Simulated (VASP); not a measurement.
Here is a VASP 6.6.1 calculation.

The input INCAR:

```
SYSTEM = C
ALGO = Normal ; EDIFF = 1E-6
ENCUT = 600 ; GGA = PS
GGA_COMPAT = .False. ; ISIF = 2
ISMEAR = 0 ; LASPH = .True.
LCHARG = .False. ; LREAL = .False.
LWAVE = .False. ; NBANDS = 11
NELM = 120 ; PREC = Accurate
SIGMA = 0.01
```

KPOINTS

```
k-points
0
Gamma
  10 10 10
  0 0 0
```

The input POSCAR:

```
C
1.0
    0.0000000000      1.7590642429      1.7815634267
    1.7590642429      0.0000000000      1.7815634267
    1.7590642429      1.7590642429      0.0000000000
C
2
Direct
    0.0000000000      0.0000000000      0.0000000000
    0.2500000000      0.2500000000      0.2500000000
```

Potentials or basis: VASP PAW PBE potentials, release 64 (C).

Run with:

```console
$ cat potpaw_PBE.64/C/POTCAR > POTCAR
$ mpirun -np 1 vasp_std > vasp.out
```

(1) What does it give for the pressure?

(2) Estimate the band gap on the k mesh.

Results:

(1) 8.7 GPa.

(2) 3.93 eV (least direct gap 5.50 eV).

Caveat: the stress differs along the axes, from 1 to 13 GPa; the PAW data sets were made with another functional, which shifts forces and pressure a little.

Run time: the PBEsol single point behind this (2 atoms in its input) needed 18 s (wall time) on one MPI rank of Intel Xeon 8259CL. The host was shared with other jobs.
